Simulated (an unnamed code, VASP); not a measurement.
# One calculation of GaN, two programs

File POSCAR:

```
GaN
1.0
    0.0000000000      2.2489367689      2.2489367689
    2.2489367689      0.0000000000      2.2489367689
    2.2489367689      2.2489367689      0.0000000000
Ga N
1 1
Direct
    0.0053597319     -0.0053597319      0.0053597319
    0.7233207261      0.7766792739      0.7233207261
```

The input INCAR.step1:

```
PREC = Accurate ; ENCUT = 520
ISMEAR = 0 ; SIGMA = 0.05
LREAL = F ; LASPH = T
NELM = 60 ; NBANDS = 16
GGA = PE ; ALGO = Normal
EDIFF = 1E-4 ; LWAVE = T
LCHARG = F
```

The input INCAR.step2:

```
PREC = Accurate ; ENCUT = 520
EDIFF = 1E-7 ; ISMEAR = 0
SIGMA = 0.05 ; LREAL = F
LASPH = T ; NELM = 60
ALGO = Normal ; ISIF = 2
LWAVE = F ; LCHARG = F
METAGGA = R2SCAN ; LMIXTAU = T
NBANDS = 16 ; ISTART = 1
```

The input KPOINTS:

```
Automatic mesh
0
Gamma
  10 10 10
```

Input for the unnamed code:

```yaml
crystal:
  lattice:
    - [0.0, 2.2489367689, 2.2489367689]
    - [2.2489367689, 0.0, 2.2489367689]
    - [2.2489367689, 2.2489367689, 0.0]
  atoms:
    - { symbol: Ga, position: [0.0053597319, -0.0053597319, 0.0053597319] }
    - { symbol: "N", position: [0.7233207261, 0.7766792739, 0.7233207261] }
basis:
  ecutwfc: 500
kpoints:
  mp_grid: { grid: [10, 10, 10] }
hamiltonian:
  xc: r2scan
scf:
  occupations: { method: gaussian, width: 0.05 }
output:
  forces: true
  stress: true
  eigenvalues: true
```

Change from the starting cell: mode 4 (546.1 1/cm) frozen in, largest displacement -0.120 Å.

Alike in both runs: task single point; functional r2SCAN; k mesh 10 × 10 × 10; occupations gaussian, width 0.05 eV; no spin polarisation.

|  | VASP | unnamed code |
| --- | --- | --- |
| version | VASP 6.6.1 | unnamed code |
| potentials or method | VASP PAW PBE potentials, release 64 (Ga_d, N) | scalar-relativistic, plane waves, PAW |
| plane-wave cutoff (eV) | 520 | 500 |
| valence electrons in the cell | 18 | 18 |

The unnamed code gave:

```
gap on the k mesh at the Fermi level (eV)                     : 1.96
least direct gap on the mesh (eV)                             : 1.96
pressure (GPa)                                                : 2.2
traceless stress, the component that is largest in VASP (GPa) : -8.67
rms of the force components (eV/Å)                            : 1.036
```

Task: Which values does VASP return?

Result: gap on the k mesh at the Fermi level (eV): 1.96; least direct gap on the mesh (eV): 1.96; pressure (GPa): 3.2; traceless stress, the component that is largest in VASP (GPa): -9.15; rms of the force components (eV/Å): 1.057.

VASP's potentials were made for PBE, not for r2SCAN. Atom by atom the forces differ by 0.021 eV/Å (rms over components).

Run times:

|  | unnamed code | VASP |
| --- | --- | --- |
| wall time | 4.9 s | not given |
| run on | 2 threads | 1 core |
| processor | Intel Xeon Platinum 8375C (Ice Lake) | Intel Xeon Platinum 8259CL (Skylake/Cascade Lake) |
| launch command | `dft run input.yaml --threads 2 --pin off --max-ram 5120MiB --backend cpu --events-out ev --progress --plain --runs-dir out` | `mpirun -np 1 vasp_std > vasp.out` |

Each time is that of a single run on a shared host, so it is rough. A run may also have computed things that aren't shown. The unnamed code was a development build.
